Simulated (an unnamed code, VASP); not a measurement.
Two plane-wave programs on YbSe2

```
CELL_PARAMETERS angstrom
0.00000 3.40860 3.40860
3.40860 0.00000 3.40860
3.40860 3.40860 0.00000
ATOMIC_POSITIONS crystal
Yb 0.00000 0.00000 0.00000
Se 0.25000 0.25000 0.25000
Se 0.75000 0.75000 0.75000
```

Alike in both runs: task single point; functional PBEsol; k mesh 10 × 10 × 10; occupations gaussian, width 0.05 eV; collinear spin.

|  | VASP | unnamed code |
| --- | --- | --- |
| version | VASP 6.6.1 | unnamed code |
| potentials or method | VASP PAW PBE potentials, release 64 (Yb, Se) | scalar-relativistic, plane waves, PAW |
| plane-wave cutoff (eV) | 520 | 420 |
| valence electrons in the cell | 36 | 56 |

```tsv
	VASP	unnamed code	unnamed code less VASP
gap on the k mesh at the Fermi level (eV)	none	none	-
pressure (GPa)	-2.1	-3.0	-0.88
net moment per atom (μB)	0.01	0.00	-0.011
```

VASP's potentials were made for PBE, not for PBEsol. A gap of «none» marks a metal or a gap that the smearing closes. VASP's potentials hold 36 valence electrons a cell and the unnamed code's 56, so a difference there can come from the potentials and not from the codes. The unnamed code's warnings: seeded moment not kept.

Spin-orbit coupling is off throughout.

Cost of the runs:

- unnamed code: 17 s of wall time on 2 threads of an Arm Neoverse V1, started by `dft run input.yaml --threads 2 --pin off --max-ram 2662MiB --backend cpu --events-out ev --progress --plain --runs-dir out`.

Each time is that of a single run on a shared host, so it is rough. A run may also have computed things that aren't shown. The unnamed code was a development build. These times show the scale of the cost.
